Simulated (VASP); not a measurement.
Write the native input for VASP 6.6.1 that does the following.

| Property | Result |
| --- | --- |
| Task | single point |
| Functional | PBEsol |
| Potentials or basis | VASP PAW PBE potentials, release 64 (Zn) |
| Cutoff | 520 eV |
| k mesh | 9 × 9 × 9 |
| Occupations | gaussian, width 0.1 eV |
| Spin | no spin polarisation |
| Dipole correction | no |
| Further INCAR settings | ALGO = Fast; EDIFF = 1e-07; NBANDS = 84 |

The structure of Zn lies in POSCAR:

```
Zn
1.0
    3.6544907219      2.1099212020      4.3088856517
   -3.6544907219      2.1099212020      4.3088856517
    0.0000000000     -4.2198424041      4.3088856517
Zn
12
Direct
    0.1412306541      0.4881654426      0.1412306541
    0.1412306541      0.1412306541      0.4881654426
    0.4881654426      0.1412306541      0.1412306541
    0.8587693459      0.5118345574      0.8587693459
    0.5118345574      0.8587693459      0.8587693459
    0.8587693459      0.8587693459      0.5118345574
    0.2765855468      0.7716444867      0.2765855468
    0.2765855468      0.2765855468      0.7716444867
    0.7716444867      0.2765855468      0.2765855468
    0.7234144532      0.2283555133      0.7234144532
    0.2283555133      0.7234144532      0.7234144532
    0.7234144532      0.7234144532      0.2283555133
```

One way to write it, as run:

INCAR

```
SYSTEM = Zn
ALGO = Fast
EDIFF = 1E-7
ENCUT = 520
GGA = PS
ISIF = 2
ISMEAR = 0
LASPH = .TRUE.
LCHARG = .FALSE.
LREAL = .FALSE.
LUSENCCL = .FALSE.
LWAVE = .FALSE.
NBANDS = 84
NELM = 100
PREC = Accurate
SIGMA = 0.1
```

KPOINTS

```
k-points
0
G
  9 9 9
  0 0 0
```

Potentials or basis: VASP PAW PBE potentials, release 64 (Zn).

Launch:

```bash
$ cat potpaw_PBE.64/Zn/POTCAR > POTCAR
$ mpirun -np 1 vasp_std > vasp.out
```

Results of the run:

```json
{"Pressure": "0.4 GPa", "Largest force": "0.004 eV/Å", "Band gap on the k mesh": "zero (bands 72 and 73 overlap by 2.91 eV)"}
```

Caveat: the PAW data sets were made with another functional, which shifts forces and pressure a little.

It took 15 min on 1 × NVIDIA H100 80GB with 1 thread of AMD EPYC 7R13 Processor (Zen 3) (shared host), peak memory 2 GiB.
